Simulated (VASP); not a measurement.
# CdTeH2 in VASP: notebook, part 2 of 2

VASP 6.6.1. Earlier steps stand in the parts before.

### 4 Single point, PBE+D3(BJ)

INCAR

```
ALGO     = Normal         # electronic algorithm
DIPOL    = 0.5 0.5 0.284
EDIFF    = 1E-6           # SCF threshold, eV
ENCUT    = 400            # plane-wave cutoff, eV
GGA      = PE             # functional
GGA_COMPAT= F            
IDIPOL   = 3            
ISIF     = 2              # what is computed and relaxed
ISMEAR   = 0              # smearing method
IVDW     = 12             # dispersion correction
LASPH    = T              # aspherical terms in the spheres
LCHARG   = F              # write CHGCAR
LDIPOL   = T            
LREAL    = F              # projectors in reciprocal space
LWAVE    = F              # write WAVECAR
NBANDS   = 18             # bands
NELM     = 120            # most SCF steps
NELMDL   = -8           
PREC     = Accurate       # precision mode
SIGMA    = 0.05           # smearing width, eV
```

KPOINTS

```
k-points
0
Gamma
  6 6 1
```

POSCAR

```
CdTeH2
1.0
    4.6795477151      0.0000000000      0.0000000000
   -2.3397738575      4.0526071995      0.0000000000
    0.0000000000      0.0000000000     18.5299487853
Cd Te H
1 1 2
Direct
    0.3333333333      0.6666666667      0.2444663414
    0.6666666667      0.3333333333      0.2158667596
   -0.0566918995      0.0566918995      0.3378287149
    0.0566918995     -0.0566918995      0.3378287149
```

Potentials or basis: VASP PAW PBE potentials, release 64 (Cd, Te, H).

Started as:

```console
> cat potpaw_PBE.64/Cd/POTCAR potpaw_PBE.64/Te/POTCAR potpaw_PBE.64/H/POTCAR > POTCAR
> mpirun -np 1 vasp_std > vasp.out
```

OUTCAR:

```text
EDIFF = 1E-6
   ENCUT = 400
   GGA = PE
   ISIF = 2
   ISMEAR = 0
   IVDW = 12
   LASPH = T
   LREAL = F
   NELM = 120
   NELMDL = -8
   PREC = Accurate
 IVDW          = 12

 ion  position               nearest neighbor table
   1  0.333  0.667  0.244-   2 2.75   2 2.75   2 2.75
   2  0.667  0.333  0.216-   1 2.75   1 2.75   1 2.75
   3  0.943  0.057  0.338-
   4  0.057  0.943  0.338-

  LATTYP: Found a hexagonal cell.
 ALAT       =     4.6795477151
 C/A-ratio  =     3.9597734468

  Lattice vectors:

 A1 = (   4.6795477151,   0.0000000000,   0.0000000000)
 A2 = (  -2.3397738575,   4.0526071995,   0.0000000000)
 A3 = (   0.0000000000,   0.0000000000,  18.5299487853)

Analysis of symmetry for initial positions (statically):
=====================================================================
 Subroutine PRICEL returns:
 Original cell was already a primitive cell.

 Routine SETGRP: Setting up the symmetry group for a
 hexagonal supercell.

 Subroutine GETGRP returns: Found  2 space group operations
 (whereof  2 operations were pure point group operations)
 out of a pool of 24 trial point group operations.

The static configuration has the point symmetry C_1h.

Analysis of symmetry for dynamics (positions and initial velocities):
=====================================================================
 Subroutine PRICEL returns:
 Original cell was already a primitive cell.

 Routine SETGRP: Setting up the symmetry group for a
 hexagonal supercell.

 Subroutine GETGRP returns: Found  2 space group operations
 (whereof  2 operations were pure point group operations)
 out of a pool of 24 trial point group operations.

The dynamic configuration has the point symmetry C_1h.

 Subroutine INISYM returns: Found  2 space group operations
 (whereof  2 operations are pure point group operations),
 and found     1 'primitive' translations

[... 111 lines left out ...]
   GGA     = PE    functional components
   LHFCALC =     F    Hartree Fock is set to
   AEXX    =    0.0000 exact exchange contribution
   IVDW    =    12    specifies the selected vdW correction
   LEPSILON=     F    determine dielectric tensor
   LRPA    =     F    only Hartree local field effects (RPA)
 non-spin polarized calculation
 Gauss-broadening in eV      SIGMA  =   0.05
  energy-cutoff  :      400.00
  volume of cell :      351.41
 maximum number of plane-waves:      6399
 NGX is ok and might be reduce to    32
   NGX = 15   NGY = 15   NGZ = 61

 dipolmoment           0.000000      0.000000      0.000006 electrons x Angstroem

 number of electron      20.0000008 magnetization

 dipolmoment           0.000000      0.000000     -0.070943 electrons x Angstroem

 Free energy of the ion-electron system (eV)
  ---------------------------------------------------
  ext. energy  EPLUGINS =         0.00000000
  ---------------------------------------------------
  free energy    TOTEN  =       -10.60204356 eV

  energy without entropy =      -10.60204356  energy(sigma->0) =      -10.60204356

 E-fermi :  -3.6511     XC(G=0):  -2.5528

 val. band max:       -3.8893700090   @ k =   0.0000   0.0000   0.0000
 cond. band min:      -2.4742408206   @ k =   0.0000   0.0000   0.0000
 fundamental gap:      1.4151291884
 Fermi energy:        -3.6510854010

 k-point     1 :       0.0000    0.0000    0.0000
  band No.  band energies     occupation
      1     -14.2738      2.00000
      2     -11.9238      2.00000
      3     -11.9162      2.00000
      4     -11.6581      2.00000
      5     -11.6572      2.00000
      6     -11.4924      2.00000
[... 250 lines left out ...]
      5     -11.6694      2.00000
      6     -11.1226      2.00000
[... 10 lines left out ...]
     17       3.5012      0.00000
     18       4.2468      0.00000

------------------------ aborting loop because EDIFF is reached ----------------------------------------

 vacuum level on the upper side and lower side of the slab       (xc-potential included)        -0.504         0.148

 Edisp (eV)   -0.46159

 E8    (eV) :    -0.1978

  FORCE on cell =-STRESS in cart. coord.  units (eV):
  Direction    XX          YY          ZZ          XY          YZ          ZX
  --------------------------------------------------------------------------------------
  -------------------------------------------------------------------------------------
  Total      -2.04011    -0.57827     0.14599     1.26599     0.08896    -0.15409
  in kB      -9.30149    -2.63652     0.66560     5.77203     0.40560    -0.70252
  external pressure =       -3.76 kB  Pullay stress =        0.00 kB

 VOLUME and BASIS-vectors are now :
 -----------------------------------------------------------------------------
  energy-cutoff  :      400.00
  volume of cell :      351.41
      direct lattice vectors                 reciprocal lattice vectors
     4.679547715  0.000000000  0.000000000     0.213695866  0.123377366  0.000000000
    -2.339773857  4.052607199  0.000000000     0.000000000  0.246754731  0.000000000
     0.000000000  0.000000000 18.529948785     0.000000000  0.000000000  0.053966690

 POSITION                                       TOTAL-FORCE (eV/Angst)
 -----------------------------------------------------------------------------------
     -0.00000      2.70174      4.52995         0.021089     -0.012176     -0.099800
      2.33977      1.35087      4.00000         0.051942     -0.029989     -0.095453
      4.28161      0.22975      6.25995         2.616452     -1.510609      0.087196
     -1.94184      3.82286      6.25995        -2.689483      1.552774      0.108056
 -----------------------------------------------------------------------------------
    total drift:                               -0.000010      0.000006     -0.000889

  FREE ENERGIE OF THE ION-ELECTRON SYSTEM (eV)
  ---------------------------------------------------
  free  energy   TOTEN  =       -11.0636373213 eV

  energy  without entropy=      -11.0636373213  energy(sigma->0) =      -11.06363732

 vacuum level on the upper side and lower side of the slab         1.116         1.779
```

OSZICAR:

```text
N       E                     dE             d eps       ncg     rms          rms(c)
DAV:   1     0.125129639811E+03    0.12513E+03   -0.54457E+03   468   0.622E+02
DAV:   2    -0.991215388569E+00   -0.12612E+03   -0.12089E+03   560   0.166E+02
DAV:   3    -0.111789243477E+02   -0.10188E+02   -0.10152E+02   520   0.594E+01
[... 16 lines left out ...]
DAV:  20    -0.106020166977E+02   -0.89759E-05   -0.14592E-07   492   0.257E-03    0.112E-03
DAV:  21    -0.106020358348E+02   -0.19137E-04   -0.60081E-07   468   0.296E-03    0.576E-04
DAV:  22    -0.106020398472E+02   -0.40124E-05   -0.89600E-08   458   0.112E-03    0.438E-04
DAV:  23    -0.106020431133E+02   -0.32661E-05   -0.10911E-07   430   0.110E-03    0.158E-04
DAV:  24    -0.106020435607E+02   -0.44741E-06   -0.56780E-09   466   0.348E-04
   1 F= -.11063637E+02 E0= -.11063637E+02  d E =-.162850E-12
```

stdout:

```text
POSCAR found type information on POSCAR CdTeH
 POSCAR found :  3 types and       4 ions
 scaLAPACK will be used
 LDA part: xc-table for (Slater+PW92), standard interpolation
 POSCAR, INCAR and KPOINTS ok, starting setup
 FFT: planning ... GRIDC
 FFT: planning ... GRID_SOFT
 FFT: planning ... GRID
 WAVECAR not read
 entering main loop
```

Run time: 55 s. Hardware: 1 thread of AMD EPYC 9R45 (Zen 5), shared host; peak memory 0.35 GiB.

What came out:

* Free energy: -11.0636 eV
* Largest force: 3.107 eV/Å
* Band gap on the k mesh: 1.42 eV, direct
* Dispersion energy per atom: -0.115 eV

Forces on the atoms (eV/Å):
```
Cd   0.021 -0.012 -0.100
Te   0.052 -0.030 -0.095
H    2.616 -1.511  0.087
H   -2.689  1.553  0.108
```

Caveat: spin-orbit coupling is left out, which moves the levels of the heavy elements.

### 5 Single point, PBE+D3(BJ)

INCAR

```
SYSTEM = CdTeH2
PREC = Accurate
ENCUT = 400
EDIFF = 1E-6
ISMEAR = 0
SIGMA = 0.05
LREAL = .FALSE.
LASPH = .TRUE.
NELM = 120
ALGO = Normal
ISIF = 2
LWAVE = .FALSE.
LCHARG = .FALSE.
LDIPOL = .TRUE.
IDIPOL = 3
DIPOL = 0.5 0.5 0.307
GGA = PE
IVDW = 12
NBANDS = 18
GGA_COMPAT = .FALSE.
NELMDL = -8
```

KPOINTS

```
regular mesh
0
G
  6 6 1
  0 0 0
```

Edit POSCAR of step 4 so:

```diff
@@ -10,3 +10,3 @@
     0.6666666667      0.3333333333      0.2158667596
-   -0.0566918995      0.0566918995      0.3378287149
-    0.0566918995     -0.0566918995      0.3378287149
+   -0.0566918995      0.0566918995      0.3847797351
+    0.0566918995     -0.0566918995      0.3847797351
```

Potentials or basis: VASP PAW PBE potentials, release 64 (Cd, Te, H).

Started as:

```console
> cat potpaw_PBE.64/Cd/POTCAR potpaw_PBE.64/Te/POTCAR potpaw_PBE.64/H/POTCAR > POTCAR
> mpirun -np 1 vasp_std > vasp.out
```

OUTCAR:

```text
SYSTEM = CdTeH2
   PREC = Accurate
   ENCUT = 400
   EDIFF = 1E-6
   ISMEAR = 0
   LREAL = .FALSE.
   LASPH = .TRUE.
   NELM = 120
   ISIF = 2
   GGA = PE
   IVDW = 12
   NELMDL = -8
 IVDW          = 12

 ion  position               nearest neighbor table
   1  0.333  0.667  0.244-   2 2.75   2 2.75   2 2.75
   2  0.667  0.333  0.216-   1 2.75   1 2.75   1 2.75
   3  0.943  0.057  0.385-
   4  0.057  0.943  0.385-

  LATTYP: Found a hexagonal cell.
 ALAT       =     4.6795477151
 C/A-ratio  =     3.9597734468

  Lattice vectors:

 A1 = (   4.6795477151,   0.0000000000,   0.0000000000)
 A2 = (  -2.3397738575,   4.0526071995,   0.0000000000)
 A3 = (   0.0000000000,   0.0000000000,  18.5299487853)

Analysis of symmetry for initial positions (statically):
=====================================================================
 Subroutine PRICEL returns:
 Original cell was already a primitive cell.

 Routine SETGRP: Setting up the symmetry group for a
 hexagonal supercell.

 Subroutine GETGRP returns: Found  2 space group operations
 (whereof  2 operations were pure point group operations)
[... 166 lines left out ...]
 Fermi energy:        -3.5826302710

 k-point     1 :       0.0000    0.0000    0.0000
  band No.  band energies     occupation
      1     -14.1904      2.00000
      2     -11.8470      2.00000
      3     -11.8457      2.00000
      4     -11.5859      2.00000
      5     -11.5849      2.00000
      6     -11.4204      2.00000
[... 250 lines left out ...]
      5     -11.5977      2.00000
      6     -11.0486      2.00000
[... 10 lines left out ...]
     17       3.4929      0.00000
     18       4.0706      0.00000

------------------------ aborting loop because EDIFF is reached ----------------------------------------

 vacuum level on the upper side and lower side of the slab       (xc-potential included)        -0.526         0.150

 Edisp (eV)   -0.40695

 E8    (eV) :    -0.1759

  FORCE on cell =-STRESS in cart. coord.  units (eV):
  Direction    XX          YY          ZZ          XY          YZ          ZX
  --------------------------------------------------------------------------------------
  -------------------------------------------------------------------------------------
  Total      -2.51455    -0.99299    -0.27727     1.31771     0.04131    -0.07156
  in kB     -11.46460    -4.52736    -1.26417     6.00783     0.18837    -0.32626
  external pressure =       -5.75 kB  Pullay stress =        0.00 kB

 VOLUME and BASIS-vectors are now :
 -----------------------------------------------------------------------------
  energy-cutoff  :      400.00
  volume of cell :      351.41
      direct lattice vectors                 reciprocal lattice vectors
     4.679547715  0.000000000  0.000000000     0.213695866  0.123377366  0.000000000
    -2.339773857  4.052607199  0.000000000     0.000000000  0.246754731  0.000000000
     0.000000000  0.000000000 18.529948785     0.000000000  0.000000000  0.053966690

 POSITION                                       TOTAL-FORCE (eV/Angst)
 -----------------------------------------------------------------------------------
     -0.00000      2.70174      4.52995         0.007453     -0.004303      0.009611
      2.33977      1.35087      4.00000         0.016673     -0.009626      0.003388
      4.28161      0.22975      7.12995         2.845450     -1.642821     -0.010370
     -1.94184      3.82286      7.12995        -2.869577      1.656751     -0.002629
 -----------------------------------------------------------------------------------
    total drift:                               -0.000010      0.000006     -0.000819

  FREE ENERGIE OF THE ION-ELECTRON SYSTEM (eV)
  ---------------------------------------------------
  free  energy   TOTEN  =       -11.1237297367 eV

  energy  without entropy=      -11.1237297367  energy(sigma->0) =      -11.12372974

 vacuum level on the upper side and lower side of the slab         1.077         1.770
```

Wall time 52 s (1 thread of AMD EPYC 9R45 (Zen 5), shared host); peak memory 0.34 GiB.

What came out:

```yaml
Free_energy: -11.1237 eV
Largest_force: 3.314 eV/Å
Band_gap_on_the_k_mesh: 1.31 eV, direct
Dispersion_energy_per_atom: -0.102 eV
```

Forces in eV/Å, atoms in the order of the input:
```
Cd   0.007 -0.004  0.010
Te   0.017 -0.010  0.003
H    2.845 -1.643 -0.010
H   -2.870  1.657 -0.003
```

Levels at points of the mesh, in eV from the valence-band top:
```tsv
k point	band 8	band 9	band 10	band 11	band 12	band 13
(0.00, 0.00, 0.00)	-1.18	0.00	0.00	1.31	4.74	5.11
(0.50, 0.00, 0.00)	-3.63	-1.09	-0.36	2.45	3.61	4.92
(0.50, 0.50, 0.00)	-3.64	-1.09	-0.39	2.34	3.45	4.59
```

Caveat: spin-orbit coupling is left out, which moves the levels of the heavy elements.
